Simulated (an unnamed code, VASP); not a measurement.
**VN in VASP and in the unnamed code**

File INCAR:

```
SYSTEM = VN
PREC     = Accurate       ! precision mode
ENCUT    = 1330           ! plane-wave cutoff, eV
EDIFF    = 1E-6           ! SCF threshold, eV
ISMEAR   = 0              ! smearing method
SIGMA    = 0.05           ! smearing width, eV
LREAL    = .FALSE.        ! projectors in reciprocal space
LASPH    = .TRUE.         ! aspherical terms in the spheres
NELM     = 200            ! most SCF steps
ALGO     = Normal         ! electronic algorithm
ISIF     = 2              ! what is computed and relaxed
LWAVE    = .FALSE.        ! write WAVECAR
LCHARG   = .FALSE.        ! write CHGCAR
ISPIN    = 2              ! spin polarisation
MAGMOM   = 0.05 0         ! initial moments
LORBIT   = 11             ! projections on sites
LMAXMIX  = 4              ! l up to which the mixer works
GGA      = RP             ! functional
IVDW     = 13             ! dispersion correction
NBANDS   = 20             ! bands
GGA_COMPAT= .FALSE.
```

KPOINTS

```
regular mesh
0
G
  10 10 10
  0 0 0
```

POSCAR

```
VN
1.0
    0.0000000000      2.0282586577      2.0282586577
    2.0282586577      0.0000000000      2.0282586577
    2.0282586577      2.0282586577      0.0000000000
V N
1 1
Direct
    0.0000000000      0.0000000000      0.0000000000
    0.5000000000      0.5000000000      0.5000000000
```

Input for the unnamed code:

```yaml
crystal:
  lattice:
    - [0.0, 2.0282586577, 2.0282586577]
    - [2.0282586577, 0.0, 2.0282586577]
    - [2.0282586577, 2.0282586577, 0.0]
  atoms:
    - { symbol: V, position: [0.0, 0.0, 0.0], spin: 0.05 }
    - { symbol: "N", position: [0.5, 0.5, 0.5] }
basis:
  ecutwfc: 420
  ecutrho_ratio: 4
kpoints:
  mp_grid: { grid: [10, 10, 10] }
hamiltonian:
  xc: rpbe
  dispersion: d4
scf:
  occupations: { method: gaussian, width: 0.05 }
output:
  forces: true
  stress: true
  eigenvalues: true
  populations: true
magnetization:
  spin_polarized: true
```

Alike in both runs: task single point; functional RPBE; dispersion D4; k mesh 10 × 10 × 10; occupations gaussian, width 0.05 eV; collinear spin.

```csv
,VASP,unnamed code
version,VASP 6.6.1,unnamed code
potentials or method,"VASP PAW PBE potentials, release 64 (V_sv, N_h)","scalar-relativistic, plane waves, PAW"
plane-wave cutoff (eV),1330,420
valence electrons in the cell,18,18
```

```tsv
	VASP	unnamed code	unnamed code less VASP
gap on the k mesh at the Fermi level (eV)	none	none	-
pressure (GPa)	1.0	0.1	-0.93
net moment per atom (μB)	0.00	0.00	-0.002
```

VASP's potentials were made for PBE, not for RPBE. A gap of «none» marks a metal or a gap that the smearing closes. The unnamed code's warnings: seeded moment not kept.

Cost of the runs:

|  | VASP | unnamed code |
| --- | --- | --- |
| wall time | not given | 2.5 s |
| run on | 1 core | 4 threads |
| processor | Intel Xeon Platinum 8559C (Emerald Rapids) | Arm Neoverse V1 |
| launch command | `mpirun -np 1 vasp_std > vasp.out` | `dft run input.yaml --threads 4 --pin off --max-ram 8192MiB --backend cpu --events-out ev --progress --plain --runs-dir out` |

Each time is that of a single run on a shared host, so it is rough. A run may also have computed things that aren't shown. The unnamed code was a development build.
